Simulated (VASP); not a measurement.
A run of VASP 6.6.1 is set up as follows.

Contents of INCAR:

```
ALGO = Normal
EDIFF = 1E-6
ENCUT = 520
ISIF = 2
ISMEAR = 0
LASPH = True
LCHARG = False
LREAL = Auto
LWAVE = False
NBANDS = 88
NELECT = 130.0
NELM = 100
PREC = Accurate
SIGMA = 0.02
```

Contents of KPOINTS:

```
Automatic mesh
0
Gamma
  2 2 2
  0.5 0.5 0.5
```

The input POSCAR:

```
LiSi32
1.0
   -5.4019422872     -5.4019422872      5.4019422872
    5.4019422872     -5.4019422872     -5.4019422872
    5.4019422872      5.4019422872      5.4019422872
Si Li
32 1
Direct
    0.2500002644      0.7500059765      0.7499998676
   -0.0000074047      0.7490554850     -0.0009449379
    0.4935761728      0.4936013490      0.7435864336
    0.2500159069      0.4999997883      0.0000202705
   -0.0000268422      0.5063881387      0.2499833260
    0.7490564106      0.7490602055      0.2499959141
    0.4999958082      0.7499982941      0.4999964562
   -0.0000257315     -0.0000014809      0.7563588766
    0.7499996824      0.2500035965      0.7499987569
    0.4999947901      0.2499958215     -0.0000038875
    0.2509361315      0.2509420553      0.2500000793
   -0.0000031470      0.2509374273      0.5009349149
    0.7500162506      0.4999999734      0.5000200588
    0.7490668698     -0.0000019437     -0.0009297582
    0.5063453763     -0.0000013884      0.2499847144
    0.2509448320      0.0000000000      0.5009484286
    0.2509986090      0.7506364904      0.5009985032
    0.0000091634      0.7490105012      0.7496470315
    0.5003685446      0.5003615100      0.4993444685
    0.2493322639      0.5003633612      0.7503705676
    0.0000081452      0.4996388070     -0.0010146351
    0.7414079579      0.7413973136     -0.0085927427
    0.4996457490      0.7490108714      0.2500089650
    0.0000128657      0.0000017586      0.5085507867
    0.7506348244      0.2509881498      0.5009963743
    0.5003629910      0.2493608647      0.7503630703
    0.2509967578      0.2509882424      0.0006366229
    0.0000124029      0.2585907856      0.2500116492
    0.7489712561      0.4996371410      0.2500081319
    0.7489750510      0.0000008330      0.7496428663
    0.4996433424      0.0000008330     -0.0010103773
    0.2585337691      0.0000018512      0.2500122045
   -0.0001103307     -0.0000330437      0.2499076125
```

Potentials or basis: VASP PAW LDA potentials, release 64 (Si, Li_sv).

Command:

```sh
$ cat potpaw_LDA.64/Si/POTCAR potpaw_LDA.64/Li_sv/POTCAR > POTCAR
$ mpirun -np 1 vasp_std > vasp.out
```

(1) What does it give for the largest force?

Answers

(1) 0.004 eV/Å.

Caveat: the cell carries a net charge on a neutralising background, which shifts energy and pressure.

The LDA single point behind this (33 atoms in its input) took 3.7 min (wall time) on one MPI rank of AMD EPYC 9R45 (Zen 5). The host was shared with other jobs.
